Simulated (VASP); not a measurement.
# MoS2 (R3m) in VASP: notebook, part 2 of 2

VASP 6.6.1.

### 3 Single point, LDA

This run uses another cell than the first one, of 16.65 Å³/atom.

The input, INCAR:

```
ALGO     = Normal         # electronic algorithm
EDIFF    = 1E-6           # SCF threshold, eV
ENCUT    = 520            # plane-wave cutoff, eV
GGA      = CA             # functional
ISIF     = 2              # what is computed and relaxed
ISMEAR   = 0              # smearing method
LASPH    = True           # aspherical terms in the spheres
LCHARG   = False          # write CHGCAR
LREAL    = False          # projectors in reciprocal space
LWAVE    = False          # write WAVECAR
NBANDS   = 20             # bands
NELM     = 60             # most SCF steps
PREC     = Accurate       # precision mode
SIGMA    = 0.01           # smearing width, eV
```

The input, KPOINTS:

```
k-points
0
Gamma
  8 8 8
```

The input, POSCAR:

```
MoS2
1.0
    1.5553288403      0.8979695246      5.9606394881
   -1.5553288403      0.8979695246      5.9606394881
    0.0000000000     -1.7959390493      5.9606394881
Mo S
1 2
Direct
    0.0000817229      0.0000817229      0.0000817229
    0.2463927887      0.2463927887      0.2463927887
    0.4205254885      0.4205254885      0.4205254885
```

Potentials or basis: VASP PAW LDA potentials, release 64 (Mo_sv, S).

The run is started by

```
$ cat potpaw_LDA.64/Mo_sv/POTCAR potpaw_LDA.64/S/POTCAR > POTCAR
$ mpirun -np 1 vasp_std > vasp.out
```

OUTCAR:

```text
EDIFF = 1E-6
   ENCUT = 520
   GGA = CA
   ISIF = 2
   ISMEAR = 0
   LASPH = True
   LREAL = False
   NELM = 60
   PREC = Accurate

 ion  position               nearest neighbor table
   1  0.000  0.000  0.000-   2 2.38   2 2.38   2 2.38   3 2.38   3 2.38   3 2.38
   2  0.246  0.246  0.246-   1 2.38   1 2.38   1 2.38
   3  0.421  0.421  0.421-   1 2.38   1 2.38   1 2.38

  LATTYP: Found a trigonal (rhomboedric) cell.
 ALAT       =     6.2253208894
 COS(alpha) =     0.8751608045

  Lattice vectors:

 A1 = (   1.5553288403,   0.8979695246,   5.9606394881)
 A2 = (  -1.5553288403,   0.8979695246,   5.9606394881)
 A3 = (   0.0000000000,  -1.7959390493,   5.9606394881)

Analysis of symmetry for initial positions (statically):
=====================================================================
 Subroutine PRICEL returns:
 Original cell was already a primitive cell.

 Routine SETGRP: Setting up the symmetry group for a
 trigonal (rhombohedral) supercell.

 Subroutine GETGRP returns: Found  6 space group operations
 (whereof  6 operations were pure point group operations)
 out of a pool of 12 trial point group operations.

The static configuration has the point symmetry C_3v.

Analysis of symmetry for dynamics (positions and initial velocities):
=====================================================================
 Subroutine PRICEL returns:
 Original cell was already a primitive cell.

 Routine SETGRP: Setting up the symmetry group for a
 trigonal (rhombohedral) supercell.

 Subroutine GETGRP returns: Found  6 space group operations
 (whereof  6 operations were pure point group operations)
 out of a pool of 12 trial point group operations.

The dynamic configuration has the point symmetry C_3v.

 Subroutine INISYM returns: Found  6 space group operations
 (whereof  6 operations are pure point group operations),
 and found     1 'primitive' translations

----------------------------------------------------------------------------------------

                                     Primitive cell

  volume of cell :      49.9491

  direct lattice vectors                    reciprocal lattice vectors
     1.555328840  0.897969525  5.960639488     0.321475425  0.185603923  0.055922411
    -1.555328840  0.897969525  5.960639488    -0.321475425  0.185603923  0.055922411
     0.000000000 -1.795939049  5.960639488     0.000000000 -0.371207846  0.055922411

  length of vectors
     6.225320889  6.225320889  6.225320889     0.375396565  0.375396565  0.375396565

  position of ions in fractional coordinates (direct lattice)
     0.000081723  0.000081723  0.000081723
     0.246392789  0.246392789  0.246392789
     0.420525488  0.420525488  0.420525488

  ion indices of the primitive-cell ions
   primitive index   ion index
                 1           1
                 2           2
                 3           3

----------------------------------------------------------------------------------------

 KPOINTS: k-points

Automatic generation of k-mesh.
 Grid dimensions read from file:
 generate k-points for:    8    8    8

 Generating k-lattice:

  Cartesian coordinates                     Fractional coordinates (reciprocal lattice)
     0.040184428  0.023200490  0.006990301     0.125000000  0.000000000  0.000000000
    -0.040184428  0.023200490  0.006990301     0.000000000  0.125000000  0.000000000
     0.000000000 -0.046400981  0.006990301     0.000000000  0.000000000  0.125000000

  Length of vectors
     0.046924571  0.046924571  0.046924571

  Shift w.r.t. Gamma in fractional coordinates (k-lattice)
     0.000000000  0.000000000  0.000000000

 Subroutine IBZKPT returns following result:
 ===========================================

 Found     65 irreducible k-points:

 Following reciprocal coordinates:
            Coordinates               Weight
  0.000000  0.000000  0.000000      1.000000
  0.125000  0.000000  0.000000      6.000000
  0.250000  0.000000  0.000000      6.000000
  0.375000  0.000000  0.000000      6.000000
  0.500000  0.000000  0.000000      3.000000
  0.125000  0.125000  0.000000      6.000000
[... 16 lines left out ...]
  0.250000  0.125000  0.125000      6.000000
  0.375000  0.125000  0.125000      6.000000
 [... further k-points ...]
   k-points           NKPTS =     65   k-points in BZ     NKDIM =     65   number of bands    NBANDS=     20
   number of dos      NEDOS =    301   number of ions     NIONS =      3
   total plane-waves  NPLWV = 110592
   dimension x,y,z NGX =    48 NGY =   48 NGZ =   48
   dimension x,y,z NGXF=    96 NGYF=   96 NGZF=   96
   ions per type =               1   2
   NGX,Y,Z   is equivalent  to a cutoff of  12.82, 12.82, 12.82 a.u.
   NGXF,Y,Z  is equivalent  to a cutoff of  25.64, 25.64, 25.64 a.u.
 SYSTEM =  unknown system
   PREC   = accura    normal or accurate (medium, high low for compatibility)
   ISTART =      0    job   : 0-new  1-cont  2-samecut
   ICHARG =      2    charge: 1-file 2-atom 10-const
   ISPIN  =      1    spin polarized calculation?
   LNONCOLLINEAR =      F non collinear calculations
   LSORBIT =      F    spin-orbit coupling
   LASPH  =      T    aspherical Exc in radial PAW
   ENCUT  =  520.0 eV  38.22 Ry    6.18 a.u.  11.57 11.57 11.57*2*pi/ulx,y,z
   NELM   =     60;   NELMIN=  2; NELMDL= -5     # of ELM steps
   EDIFF  = 0.1E-05   stopping-criterion for ELM
   LREAL  =      F    real-space projection
   EDIFFG = 0.1E-04   stopping-criterion for IOM
   NSW    =      0    number of steps for IOM
   IBRION =     -1    ionic relax: 0-MD 1-quasi-New 2-CG
   NFREE  =      0    steps in history (QN), initial steepest desc. (CG)
   ISIF   =      2    stress and relaxation
   ISYM   =      2    0-nonsym 1-usesym 2-fastsym
   POTIM  = 0.5000    time-step for ionic-motion
   TEBEG  =    0.0;   TEEND  =   0.0 temperature during run
   PSTRESS=    0.0 pullay stress
   NELECT =      26.0000    total number of electrons
   NUPDOWN=      -1.0000    fix difference up-down
   EMIN   =  10.00;   EMAX   =-10.00  energy-range for DOS
   EFERMI =   0.00;   METHOD = LEGACY
   ISMEAR =     0;   SIGMA  =   0.01  broadening in eV -4-tet -1-fermi 0-gaus
   EFERMI_NEDOS =   21; number of points for ismear=-14 and -15
   IALGO  =     38    algorithm
   IMIX   =      4    mixing-type and parameters
     AMIX     =   0.40;   BMIX     =  1.00
     AMIX_MAG =   1.60;   BMIX_MAG =  1.00
  volume/ion in A,a.u.               =      16.65       112.36
  Fermi-wavevector in a.u.,A,eV,Ry     =   1.316912  2.488602 23.595989  1.734256
  Thomas-Fermi vector in A             =   2.446990
   LORBIT       =      0    0 simple, 1 ext, 2 COOP (PROOUT), +10 PAW based schemes
   GGA     = CA    functional components
   LHFCALC =     F    Hartree Fock is set to
   AEXX    =    0.0000 exact exchange contribution
   IVDW    =     0    specifies the selected vdW correction
   LEPSILON=     F    determine dielectric tensor
   LRPA    =     F    only Hartree local field effects (RPA)
 non-spin polarized calculation
 Gauss-broadening in eV      SIGMA  =   0.01
  energy-cutoff  :      520.00
  volume of cell :       49.95
 maximum number of plane-waves:      1358
 NGX is ok and might be reduce to    48

 number of electron      26.0000002 magnetization

 Free energy of the ion-electron system (eV)
  ---------------------------------------------------
  ext. energy  EPLUGINS =         0.00000000
  ---------------------------------------------------
  free energy    TOTEN  =       -24.47410107 eV

  energy without entropy =      -24.47410107  energy(sigma->0) =      -24.47410107

 E-fermi :   8.4870     XC(G=0): -11.5029

 val. band max:        8.4059932489   @ k =   0.5000   0.5000   0.5000
 cond. band min:       9.2247079958   @ k =  -0.2500   0.1250   0.0000
 fundamental gap:      0.8187147470
 Fermi energy:         8.4870160550

 k-point     1 :       0.0000    0.0000    0.0000
  band No.  band energies     occupation
      1     -52.8238      2.00000
      2     -27.2297      2.00000
      3     -26.9176      2.00000
      4     -26.9176      2.00000
      5      -6.9514      2.00000
      6      -5.0380      2.00000
[... 12 lines left out ...]
     19      16.4282      0.00000
[... 513 lines left out ...]
      4     -26.9735      2.00000
      5      -5.9139      2.00000
      6      -4.8838      2.00000
[... 12 lines left out ...]
     19      16.7401      0.00000
     20      17.2657      0.00000

 [... further k-points ...]

------------------------ aborting loop because EDIFF is reached ----------------------------------------

  FORCE on cell =-STRESS in cart. coord.  units (eV):
  Direction    XX          YY          ZZ          XY          YZ          ZX
  --------------------------------------------------------------------------------------
  -------------------------------------------------------------------------------------
  Total        0.5602671      0.5602671      0.1507327      0.0000000     -0.0000000      0.0000000
  in kB       17.9712277     17.9712277      4.8349299      0.0000000     -0.0000000      0.0000000
  external PRESSURE =      13.5924618 kB  Pullay stress =       0.0000000 kB

 VOLUME and BASIS-vectors are now :
 -----------------------------------------------------------------------------
  energy-cutoff  :      520.00
  volume of cell :       49.95
      direct lattice vectors                 reciprocal lattice vectors
     1.555328840  0.897969525  5.960639488     0.321475425  0.185603923  0.055922411
    -1.555328840  0.897969525  5.960639488    -0.321475425  0.185603923  0.055922411
     0.000000000 -1.795939049  5.960639488     0.000000000 -0.371207846  0.055922411

 POSITION                                       TOTAL-FORCE (eV/Angst)
 -----------------------------------------------------------------------------------
      0.00000     -0.00000      0.00146         0.000000      0.000000     -0.000602
      0.00000     -0.00000      4.40598         0.000000      0.000000     -0.010246
      0.00000     -0.00000      7.51980         0.000000     -0.000000      0.010847
 -----------------------------------------------------------------------------------
    total drift:                               -0.000000      0.000000     -0.000018

  FREE ENERGIE OF THE ION-ELECTRON SYSTEM (eV)
  ---------------------------------------------------
  free  energy   TOTEN  =       -24.4741010744 eV

  energy  without entropy=      -24.4741010744  energy(sigma->0) =      -24.47410107
```

Run time: 92 s. Hardware: 1 thread of Intel Xeon 6975P-C (Granite Rapids), shared host; peak memory 0.27 GiB.

What came out:

* Free energy: -24.4741 eV
* Pressure: 1.4 GPa
* Largest force: 0.011 eV/Å
* Band gap on the k mesh: 0.82 eV (least direct gap 2.18 eV)

Forces on the atoms (eV/Å):
```
Mo   0.000  0.000 -0.001
S    0.000  0.000 -0.010
S    0.000  0.000  0.011
```

Stress tensor (GPa, compression positive):
```
1.80 0.00 0.00
0.00 1.80 0.00
0.00 0.00 0.48
```

Levels at points of the mesh, in eV from the valence-band top:
| k point | band 10 | band 11 | band 12 | band 13 | band 14 | band 15 | band 16 | band 17 |
| --- | --- | --- | --- | --- | --- | --- | --- | --- |
| (0.00, 0.00, 0.00) | -2.30 | -2.30 | -1.54 | -1.11 | 2.04 | 2.04 | 2.50 | 2.50 |
| (0.50, 0.00, 0.00) | -4.13 | -2.47 | -1.64 | -1.53 | 1.71 | 2.02 | 3.38 | 3.51 |
| (0.50, 0.50, 0.00) | -4.02 | -3.23 | -1.83 | -1.40 | 1.64 | 2.21 | 2.94 | 4.02 |
| (0.50, 0.50, 0.50) | -3.47 | -2.26 | -2.26 | 0.00 | 2.18 | 2.18 | 2.29 | 2.29 |

### 4 Single point, LDA

This run uses another cell than the first one, of 16.90 Å³/atom.

The input, INCAR:

```
PREC = Accurate
ENCUT = 520
EDIFF = 1E-7
ISMEAR = 0
SIGMA = 0.01
LREAL = F
LASPH = T
NELM = 60
ALGO = Normal
ISIF = 2
LWAVE = F
LCHARG = T
LELF = T
LVHAR = T
NBANDS = 20
```

The input, KPOINTS:

```
regular mesh
0
Gamma
  8 8 8
```

The input, POSCAR:

```
MoS2
1.0
    1.5631445631      0.9024819343      5.9905924504
   -1.5631445631      0.9024819343      5.9905924504
    0.0000000000     -1.8049638686      5.9905924504
Mo S
1 2
Direct
    0.0000849214      0.0000849214      0.0000849214
    0.2471019553      0.2471019553      0.2471019553
    0.4198131232      0.4198131232      0.4198131232
```

The run is started by

```
$ cat potpaw_LDA.64/Mo_sv/POTCAR potpaw_LDA.64/S/POTCAR > POTCAR
$ mpirun -np 1 vasp_std > vasp.out
```

Wall time 1.9 min (1 thread of Intel Xeon 6975P-C (Granite Rapids), shared host); peak memory 0.28 GiB.

The run converged. Its results:

```yaml
Free_energy: -24.4776 eV
Pressure: 0.1 GPa
Largest_force: 0.016 eV/Å
Band_gap_on_the_k_mesh: 0.84 eV (least direct gap 2.13 eV)
```

Forces on the atoms (eV/Å):
```
Mo   0.000  0.000  0.000
S    0.000  0.000 -0.016
S    0.000  0.000  0.016
```

Levels at points of the mesh, in eV from the valence-band top:
```tsv
k point	band 10	band 11	band 12	band 13	band 14	band 15	band 16	band 17
(0.00, 0.00, 0.00)	-2.34	-2.34	-1.47	-1.13	2.00	2.00	2.46	2.46
(0.50, 0.00, 0.00)	-4.14	-2.44	-1.63	-1.59	1.64	1.99	3.38	3.47
(0.50, 0.50, 0.00)	-4.03	-3.17	-1.86	-1.40	1.58	2.16	2.91	3.97
(0.50, 0.50, 0.50)	-3.50	-2.30	-2.30	0.00	2.13	2.13	2.27	2.27
```

A k mesh can miss the band edges. Expect the measured gap to be larger: semilocal functionals such as LDA lack the derivative discontinuity.

### 5 Single point, LDA

This run uses another cell than the first one, of 16.90 Å³/atom.

The input, INCAR:

```
SYSTEM = MoS2
PREC = Accurate
ENCUT = 520
EDIFF = 1E-7
ISMEAR = 0
SIGMA = 0.01
LREAL = .False.
LASPH = .True.
NELM = 100
ALGO = Normal
ISIF = 2
LWAVE = .False.
LCHARG = .False.
NBANDS = 20
```

The input, KPOINTS:

```
regular mesh
0
Gamma
  8 8 8
  0 0 0
```

POSCAR is that of step 4.

The run is started by

```
$ cat potpaw_LDA.64/Mo_sv/POTCAR potpaw_LDA.64/S/POTCAR > POTCAR
$ mpirun -np 1 vasp_std > vasp.out
```

Wall time 1.7 min (1 thread of Intel Xeon 6975P-C (Granite Rapids), shared host); peak memory 0.28 GiB.

Results (log left out):

```
Free energy            : -24.4776 eV
Pressure               : 0.1 GPa
Largest force          : 0.016 eV/Å
Band gap on the k mesh : 0.84 eV (least direct gap 2.13 eV)
```

Forces in eV/Å, atoms in the order of the input:
```
Mo   0.000  0.000  0.000
S    0.000  0.000 -0.016
S    0.000  0.000  0.016
```

Levels at points of the mesh, in eV from the valence-band top:
| k point | band 10 | band 11 | band 12 | band 13 | band 14 | band 15 | band 16 | band 17 |
| --- | --- | --- | --- | --- | --- | --- | --- | --- |
| (0.00, 0.00, 0.00) | -2.34 | -2.34 | -1.47 | -1.13 | 2.00 | 2.00 | 2.46 | 2.46 |
| (0.50, 0.00, 0.00) | -4.14 | -2.44 | -1.63 | -1.59 | 1.64 | 1.99 | 3.38 | 3.47 |
| (0.50, 0.50, 0.00) | -4.03 | -3.17 | -1.86 | -1.40 | 1.58 | 2.16 | 2.91 | 3.97 |
| (0.50, 0.50, 0.50) | -3.50 | -2.30 | -2.30 | 0.00 | 2.13 | 2.13 | 2.27 | 2.27 |

A k mesh can miss the band edges.

### 6 Single point, LDA (z stretched by -0.5 %, x and y held)

The input, INCAR:

```
PREC = Accurate ; ENCUT = 520
EDIFF = 1E-6 ; ISMEAR = 0
SIGMA = 0.01 ; LREAL = False
LASPH = True ; NELM = 80
ALGO = Normal ; ISIF = 2
LWAVE = False ; LCHARG = False
NBANDS = 20
```

The input, KPOINTS:

```
regular mesh
0
Gamma
  8 8 8
```

The input, POSCAR:

```
MoS2
1.0
    1.5631445631      0.9024819343      5.9606394881
   -1.5631445631      0.9024819343      5.9606394881
    0.0000000000     -1.8049638686      5.9606394881
Mo S
1 2
Direct
    0.0000832140      0.0000832140      0.0000832140
    0.2466823719      0.2466823719      0.2466823719
    0.4202344141      0.4202344141      0.4202344141
```

Potentials or basis: VASP PAW LDA potentials, release 64 (Mo_sv, S).

The run is started by

```
$ cat potpaw_LDA.64/Mo_sv/POTCAR potpaw_LDA.64/S/POTCAR > POTCAR
$ mpirun -np 1 vasp_std > vasp.out
```

It took 89 s on 1 thread of Intel Xeon 6975P-C (Granite Rapids), shared host; peak memory 0.28 GiB.

The run converged. Its results:

| Property | Result |
| --- | --- |
| Free energy | -24.4774 eV |
| Pressure | 0.2 GPa |
| Largest force | 0.011 eV/Å |
| Band gap on the k mesh | 0.81 eV (least direct gap 2.11 eV) |

Forces on the atoms (eV/Å):
```
Mo   0.000  0.000  0.000
S    0.000  0.000 -0.011
S    0.000  0.000  0.011
```

Stress tensor (GPa, compression positive):
```
0.22 0.00 0.00
0.00 0.22 0.00
0.00 0.00 0.30
```

Levels at points of the mesh, in eV from the valence-band top:
```
           k point  band 10  band 11  band 12  band 13  band 14  band 15  band 16  band 17
(0.00, 0.00, 0.00)    -2.37    -2.37    -1.50    -1.10     1.97     1.97     2.44     2.44
(0.50, 0.00, 0.00)    -4.17    -2.46    -1.65    -1.61     1.61     1.96     3.33     3.45
(0.50, 0.50, 0.00)    -4.06    -3.20    -1.90    -1.43     1.55     2.13     2.89     3.96
(0.50, 0.50, 0.50)    -3.53    -2.33    -2.33     0.00     2.11     2.11     2.24     2.24
```

Caveat: the cell differs from its parent crystal (z stretched by -0.5 %, x and y held). A k mesh can miss the band edges.

### 7 Summary

| task | cell | gap on the mesh (eV) | pressure (GPa) | largest force (eV/Å) |
| --- | --- | --- | --- | --- |
| relaxation of the atoms | atoms relaxed from a = 6.288 Å, angles 28.9°, 3 atoms, atomic positions A | 0.86 | -1.1 | - |
| single point | a = 6.225 Å, angles 28.9°, 3 atoms, atomic positions B | 0.82 | 1.4 | 0.01 |
| single point | a = 6.257 Å, angles 28.9°, 3 atoms, atomic positions A | 0.84 | 0.1 | 0.02 |
| single point | a = 6.228 Å, angles 29.1°, 3 atoms, atomic positions C | 0.81 | 0.2 | 0.01 |

Alike in all rows: level LDA; potentials or basis VASP PAW LDA potentials, release 64 (Mo_sv, S); no spin polarisation; k mesh 8 × 8 × 8; cutoff (eV) 520; smearing gaussian 0.01 eV.

Total energies depend on the potentials used, so only differences within one code and one set of settings carry meaning.
